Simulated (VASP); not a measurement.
W: single point with PBE

The system is W, a slab with vacuum.

```xyz
8
Lattice="3.1836 0.0000 0.0000 0.0000 3.1836 0.0000 0.0000 0.0000 26.1425" Properties=species:S:1:pos:R:3 pbc="T T T"
W     1.5918    1.5918    7.5000
W     0.0000    0.0000    9.0918
W     1.5918    1.5918   10.6836
W     0.0000    0.0000   12.2753
W     1.5918    1.5918   13.8671
W     0.0000    0.0000   15.4589
W     1.5918    1.5918   17.0507
W     0.0000    0.0000   18.6425
```

This cell differs from its parent crystal: atoms taken out.

```yaml
Program: VASP 6.6.1
Task: single point
Functional: PBE
Potentials_or_basis: VASP PAW PBE potentials, release 64 (W_sv)
Cutoff: 520 eV
k_mesh: 11 × 11 × 1
Occupations: gaussian, width 0.1 eV
Spin: no spin polarisation
```

| Item | Value |
| --- | --- |
| Largest force | 1.763 eV/Å |
| Band gap on the k mesh | zero (bands 56 and 57 overlap by 1.98 eV) |

Forces on the atoms (eV/Å):
```
W    0.000  0.000  1.763
W    0.000  0.000 -1.679
W    0.000  0.000 -0.044
W    0.000  0.000  0.068
W    0.000  0.000 -0.068
W    0.000  0.000  0.044
W    0.000  0.000  1.679
W    0.000  0.000 -1.763
```

Levels at points of the mesh, in eV from the Fermi level:
```
           k point  band 53  band 54  band 55  band 56  band 57  band 58  band 59  band 60
(0.00, 0.00, 0.00)    -0.46    -0.33    -0.33    -0.33    -0.25    -0.24     0.30     0.40
```

It took 20 min on 1 thread of Oxide Virtual Turin-like Processor, on a shared host, peak memory 0.43 GiB.

Caveat: the cell differs from its parent crystal (atoms taken out); spin-orbit coupling is left out, which moves the levels of the heavy elements.
